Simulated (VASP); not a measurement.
# Si2N (Cmmm) in VASP: relaxation of cell and atoms with PBE

Aim: the relaxation of cell and atoms of Si2N with PBE.

Everything below comes from runs of VASP 6.6.1. Logs are shortened: lines on timing, memory, paths and dates and some standing lists are left out, and cuts for length are marked.

## 1. The cell of the first run

The structure is orthorhombic, space group Cmmm (No. 65). Conventional cell: a = 3.993 Å, b = 5.446 Å, c = 3.338 Å, α = 90.00°, β = 90.00°, γ = 90.00°. Si (site symmetry m2m) has 1 Si at 1.12 Å within 1.5 Å. Within 3.5 Å of N (site symmetry mmm) lie 12 Si at 2.66 to 2.73 Å and 6 N at 3.34 to 3.38 Å.

The cell was generated, and may not be a known phase.

## 2. Relaxation of cell and atoms, PBE

Input file INCAR:

```
PREC = Accurate ; ENCUT = 1330
EDIFF = 1E-7 ; ISMEAR = 0
SIGMA = 0.1 ; LREAL = False
LASPH = True ; NELM = 120
ALGO = Normal ; ISIF = 3
LWAVE = False ; LCHARG = False
GGA = PE ; IBRION = 2
NSW = 90 ; EDIFFG = -0.04
GGA_COMPAT = False ; NELMIN = 4
```

Input file KPOINTS:

```
Automatic mesh
0
Gamma
  6 6 6
```

Input file POSCAR:

```
Si2N
1.0
    1.9963907400     -2.7230133800      0.0000000000
    1.9963907400      2.7230133800      0.0000000000
    0.0000000000      0.0000000000      3.3380878300
Si N
2 1
Direct
    0.1030810500      0.8969189500      0.5000000000
    0.8969189500      0.1030810500      0.5000000000
    0.5000000000      0.5000000000      0.0000000000
```

Potentials or basis: VASP PAW PBE potentials, release 64 (Si, N_h).

Started as:

```
> cat potpaw_PBE.64/Si/POTCAR potpaw_PBE.64/N_h/POTCAR > POTCAR
> mpirun -np 1 vasp_std > vasp.out
```

OUTCAR:

```text
PREC = Accurate
   ENCUT = 1330
   EDIFF = 1E-7
   ISMEAR = 0
   LREAL = False
   LASPH = True
   NELM = 120
   ISIF = 3
   GGA = PE
   IBRION = 2
   NSW = 90
   EDIFFG = -0.04
   NELMIN = 4

 ion  position               nearest neighbor table
   1  0.103  0.897  0.500-   2 1.12   2 2.56   2 2.56
   2  0.897  0.103  0.500-   1 1.12   1 2.56   1 2.56
   3  0.500  0.500  0.000-

 -----------------------------------------------------------------------------
|                                                                             |
|           W    W    AA    RRRRR   N    N  II  N    N   GGGG   !!!           |
|           W    W   A  A   R    R  NN   N  II  NN   N  G    G  !!!           |
|           W    W  A    A  R    R  N N  N  II  N N  N  G       !!!           |
|           W WW W  AAAAAA  RRRRR   N  N N  II  N  N N  G  GGG   !            |
|           WW  WW  A    A  R   R   N   NN  II  N   NN  G    G                |
|           W    W  A    A  R    R  N    N  II  N    N   GGGG   !!!           |
|                                                                             |
|     The distance between some ions is very small. Please check the          |
|     nearest-neighbor list in the OUTCAR file.                               |
|     I HOPE YOU KNOW WHAT YOU ARE DOING!                                     |
|                                                                             |
 -----------------------------------------------------------------------------

  LATTYP: Found a base centered orthorhombic cell.
 ALAT       =     3.9927814800
 B/A-ratio  =     1.3639681478
 C/A-ratio  =     0.8360306836

  Lattice vectors:

 A1 = (   1.9963907400,  -2.7230133800,   0.0000000000)
 A2 = (   1.9963907400,   2.7230133800,   0.0000000000)
 A3 = (   0.0000000000,   0.0000000000,   3.3380878300)

Analysis of symmetry for initial positions (statically):
=====================================================================
 Subroutine PRICEL returns:
 Original cell was already a primitive cell.

 Routine SETGRP: Setting up the symmetry group for a
 base centered orthorhombic supercell.

 Subroutine GETGRP returns: Found  8 space group operations
 (whereof  8 operations were pure point group operations)
 out of a pool of  8 trial point group operations.

The static configuration has the point symmetry D_2h.

Analysis of symmetry for dynamics (positions and initial velocities):
=====================================================================
 Subroutine PRICEL returns:
 Original cell was already a primitive cell.

 Routine SETGRP: Setting up the symmetry group for a
 base centered orthorhombic supercell.

 Subroutine GETGRP returns: Found  8 space group operations
 (whereof  8 operations were pure point group operations)
 out of a pool of  8 trial point group operations.

The dynamic configuration has the point symmetry D_2h.

 Subroutine INISYM returns: Found  8 space group operations
 (whereof  8 operations are pure point group operations),
 and found     1 'primitive' translations

----------------------------------------------------------------------------------------

                                     Primitive cell

  volume of cell :      36.2930

  direct lattice vectors                    reciprocal lattice vectors
     1.996390740 -2.723013380  0.000000000     0.250451973 -0.183620104  0.000000000
     1.996390740  2.723013380  0.000000000     0.250451973  0.183620104  0.000000000
     0.000000000  0.000000000  3.338087830     0.000000000  0.000000000  0.299572705

  length of vectors
     3.376444558  3.376444558  3.338087830     0.310551982  0.310551982  0.299572705

  position of ions in fractional coordinates (direct lattice)
     0.103081050  0.896918950  0.500000000
     0.896918950  0.103081050  0.500000000
     0.500000000  0.500000000  0.000000000

  ion indices of the primitive-cell ions
   primitive index   ion index
                 1           1
                 2           2
                 3           3

----------------------------------------------------------------------------------------

 KPOINTS: Automatic mesh

Automatic generation of k-mesh.
 Grid dimensions read from file:
 generate k-points for:    6    6    6

 Generating k-lattice:

  Cartesian coordinates                     Fractional coordinates (reciprocal lattice)
     0.041741996 -0.030603351  0.000000000     0.166666667  0.000000000  0.000000000
     0.041741996  0.030603351  0.000000000     0.000000000  0.166666667  0.000000000
     0.000000000  0.000000000  0.049928784     0.000000000  0.000000000  0.166666667

  Length of vectors
     0.051758664  0.051758664  0.049928784

  Shift w.r.t. Gamma in fractional coordinates (k-lattice)
     0.000000000  0.000000000  0.000000000

 Subroutine IBZKPT returns following result:
 ===========================================

 Found     52 irreducible k-points:

 Following reciprocal coordinates:
            Coordinates               Weight
  0.000000  0.000000  0.000000      1.000000
  0.166667  0.000000  0.000000      4.000000
  0.333333  0.000000  0.000000      4.000000
  0.500000  0.000000  0.000000      2.000000
  0.166667  0.166667  0.000000      2.000000
  0.333333  0.166667  0.000000      4.000000
[... 16 lines left out ...]
  0.333333  0.333333  0.166667      4.000000
  0.500000  0.333333  0.166667      8.000000
 [... further k-points ...]
   k-points           NKPTS =     52   k-points in BZ     NKDIM =     52   number of bands    NBANDS=     10
   number of dos      NEDOS =    301   number of ions     NIONS =      3
   total plane-waves  NPLWV =  64000
   dimension x,y,z NGX =    40 NGY =   40 NGZ =   40
   dimension x,y,z NGXF=    80 NGYF=   80 NGZF=   80
   ions per type =               2   1
   NGX,Y,Z   is equivalent  to a cutoff of  19.69, 19.69, 19.92 a.u.
   NGXF,Y,Z  is equivalent  to a cutoff of  39.39, 39.39, 39.84 a.u.
 SYSTEM =  unknown system
   PREC   = accura    normal or accurate (medium, high low for compatibility)
   ISTART =      0    job   : 0-new  1-cont  2-samecut
   ICHARG =      2    charge: 1-file 2-atom 10-const
   ISPIN  =      1    spin polarized calculation?
   LNONCOLLINEAR =      F non collinear calculations
   LSORBIT =      F    spin-orbit coupling
   LASPH  =      T    aspherical Exc in radial PAW
   ENCUT  = 1330.0 eV  97.75 Ry    9.89 a.u.  10.04 10.04  9.93*2*pi/ulx,y,z
   NELM   =    120;   NELMIN=  4; NELMDL= -5     # of ELM steps
   EDIFF  = 0.1E-06   stopping-criterion for ELM
   LREAL  =      F    real-space projection
   EDIFFG = -.4E-01   stopping-criterion for IOM
   NSW    =     90    number of steps for IOM
   IBRION =      2    ionic relax: 0-MD 1-quasi-New 2-CG
   NFREE  =      1    steps in history (QN), initial steepest desc. (CG)
   ISIF   =      3    stress and relaxation
   ISYM   =      2    0-nonsym 1-usesym 2-fastsym
   POTIM  = 0.5000    time-step for ionic-motion
   TEBEG  =    0.0;   TEEND  =   0.0 temperature during run
   PSTRESS=    0.0 pullay stress
   NELECT =      13.0000    total number of electrons
   NUPDOWN=      -1.0000    fix difference up-down
   EMIN   =  10.00;   EMAX   =-10.00  energy-range for DOS
   EFERMI =   0.00;   METHOD = LEGACY
   ISMEAR =     0;   SIGMA  =   0.10  broadening in eV -4-tet -1-fermi 0-gaus
   EFERMI_NEDOS =   21; number of points for ismear=-14 and -15
   IALGO  =     38    algorithm
   IMIX   =      4    mixing-type and parameters
     AMIX     =   0.40;   BMIX     =  1.00
     AMIX_MAG =   1.60;   BMIX_MAG =  1.00
  volume/ion in A,a.u.               =      12.10        81.64
  Fermi-wavevector in a.u.,A,eV,Ry     =   1.162648  2.197086 18.391681  1.351750
  Thomas-Fermi vector in A             =   2.299207
   LORBIT       =      0    0 simple, 1 ext, 2 COOP (PROOUT), +10 PAW based schemes
   GGA     = PE    functional components
   LHFCALC =     F    Hartree Fock is set to
   AEXX    =    0.0000 exact exchange contribution
   IVDW    =     0    specifies the selected vdW correction
   LEPSILON=     F    determine dielectric tensor
   LRPA    =     F    only Hartree local field effects (RPA)
 conjugate gradient relaxation of ions
 non-spin polarized calculation
 Gauss-broadening in eV      SIGMA  =   0.10
  energy-cutoff  :     1330.00
  volume of cell :       36.29
 maximum number of plane-waves:      4020
   NGX = 21   NGY = 21   NGZ = 19

--------------------------------------- Ionic step        1  -------------------------------------------

 number of electron      13.0000000 magnetization

 Free energy of the ion-electron system (eV)
  ---------------------------------------------------
  ext. energy  EPLUGINS =         0.00000000
  ---------------------------------------------------
  free energy    TOTEN  =        27.31396482 eV

  energy without entropy =       27.32177183  energy(sigma->0) =       27.31786832

------------------------ aborting loop because EDIFF is reached ----------------------------------------

  FORCE on cell =-STRESS in cart. coord.  units (eV):
  Direction    XX          YY          ZZ          XY          YZ          ZX
  --------------------------------------------------------------------------------------
  -------------------------------------------------------------------------------------
  Total       -0.3110340    145.9785917     -1.3870596     -0.0000000      0.0000000      0.0000000
  in kB      -13.7307870   6444.3137252    -61.2325889     -0.0000000      0.0000000      0.0000000
  external PRESSURE =    2123.1167831 kB  Pullay stress =       0.0000000 kB
[... 1046 lines left out ...]
 k-point    24 :       0.5000    0.3333    0.1667
  band No.  band energies     occupation
      1      -7.7442      2.00000
      2      -1.6692      2.00000
      3      -0.0843      2.00000
      4       3.6165      2.00000
      5       6.2298      2.00000
      6       7.0452      2.00000
      7       8.8052      0.00000
      8       9.8991      0.00000
      9      10.5956      0.00000
     10      12.4823      0.00000

 [... further k-points ...]

[... ionic steps 4 to 22 ...]

--------------------------------------- Ionic step       23  -------------------------------------------

 number of electron      13.0000000 magnetization

------------------------ aborting loop because EDIFF is reached ----------------------------------------
[... 69 lines left out ...]
--------------------------------------- Ionic step       25  -------------------------------------------

 number of electron      13.0000000 magnetization

 Free energy of the ion-electron system (eV)
  ---------------------------------------------------
  ext. energy  EPLUGINS =         0.00000000
  ---------------------------------------------------
  free energy    TOTEN  =       -16.11318591 eV

  energy without entropy =      -16.10792946  energy(sigma->0) =      -16.11055768

 E-fermi :  10.6336     XC(G=0): -11.7022

 val. band max:       10.6062125476   @ k =   0.5000   0.0000   0.3333
 cond. band min:      10.6550063510   @ k =   0.5000   0.5000   0.3333
 fundamental gap:      0.0487938034
 Fermi energy:        10.6336164008
[... 342 lines left out ...]
  FREE ENERGIE OF THE ION-ELECTRON SYSTEM (eV)
  ---------------------------------------------------
  free  energy   TOTEN  =       -16.1131859112 eV

  energy  without entropy=      -16.1079294573  energy(sigma->0) =      -16.11055768

 reached required accuracy - stopping structural energy minimisation
```

Run time: 16 min. Hardware: 1 thread of Intel Xeon Platinum 8259CL at 2.50GHz (Skylake/Cascade Lake), shared host; peak memory 0.31 GiB.

What came out:

```
Free energy                           : -16.1132 eV
Relaxed volume                        : 11.29 Å³/atom
Relaxed cell                          : a = 4.677 Å, b = 4.677 Å, c = 2.649 Å, α = 90.00°, β = 90.00°, γ = 144.23°
Space group after relaxing (to 0.1 Å) : Cmmm (No. 65)
Pressure after relaxing               : 0.0 GPa
Largest force after relaxing          : 0.013 eV/Å
```

Forces on the atoms (eV/Å):
```
Si   0.000  0.013  0.000
Si   0.000 -0.013  0.000
N    0.000  0.000  0.000
```

Final structure:
```cif
data_structure
_symmetry_space_group_name_H-M 'P 1'
_symmetry_Int_Tables_number 1
_cell_length_a 4.6768
_cell_length_b 4.6768
_cell_length_c 2.6488
_cell_angle_alpha 90.000
_cell_angle_beta 90.000
_cell_angle_gamma 144.225
_cell_volume 33.87
loop_
_atom_site_label
_atom_site_type_symbol
_atom_site_fract_x
_atom_site_fract_y
_atom_site_fract_z
_atom_site_occupancy
Si1 Si 0.13515 0.86485 0.50000 1
Si2 Si 0.86485 0.13515 0.50000 1
N1 N 0.50000 0.50000 0.00000 1
```

Caveat: the highest band is partly filled, so the run has too few bands; a cell axis changed by over 15 % at a fixed basis, so the end point is rough.
